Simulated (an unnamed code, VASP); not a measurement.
**GaSb in VASP and in the unnamed code**

```xyz
2
Lattice="0.0160 3.0704 3.0435 3.0704 0.0160 3.0435 3.0865 3.0865 0.0000" Properties=species:S:1:pos:R:3 pbc="T T T"
Ga    0.0000    0.0000    0.0047
Sb    1.5432    1.5432    1.5170
```

Change from the starting cell: strained cell.

Alike in both runs: functional PBEsol; k mesh 10 × 10 × 10; occupations gaussian, width 0.1 eV; no spin polarisation.

The unnamed code relaxed the structure, and its values are those at the end. VASP's run is a single point on that final structure, the one shown.

```csv
,VASP,unnamed code
version,VASP 6.6.1,unnamed code
potentials or method,"VASP PAW PBE potentials, release 64 (Ga_d, Sb)","scalar-relativistic, plane waves, PAW"
plane-wave cutoff (eV),500,600
valence electrons in the cell,18,28
```

```csv
,VASP,unnamed code,unnamed code less VASP
gap on the k mesh at the Fermi level (eV),none,none,-
pressure (GPa),-0.2,-0.3,-0.08
```

VASP's potentials were made for PBE, not for PBEsol, and the unnamed code warns of the same on its side. A gap of «none» marks a metal or a gap that the smearing closes. With one functional, cell and mesh, what is left measures potentials, basis and numerics. VASP's potentials hold 18 valence electrons a cell and the unnamed code's 28, so a difference there can come from the potentials and not from the codes. The unnamed code's warnings: stress scf threshold loose.

Spin-orbit coupling is off throughout.

Run times:

|  | VASP | unnamed code |
| --- | --- | --- |
| wall time | not given | 19 s |
| run on | 1 core | 3 threads |
| processor | Intel Xeon 8259CL | Intel Xeon at 2.3 GHz |
| launch command | `mpirun -np 1 vasp_std > vasp.out` | `dft run input.yaml --threads 3 --pin off --max-ram 6144MiB --backend cpu --events-out ev --progress --plain --runs-dir out` |

Each time is that of a single run on a shared host, so it is rough. The unnamed code's time covers its whole relaxation, of 3 steps. The unnamed code was a development build. These times show the scale of the cost.
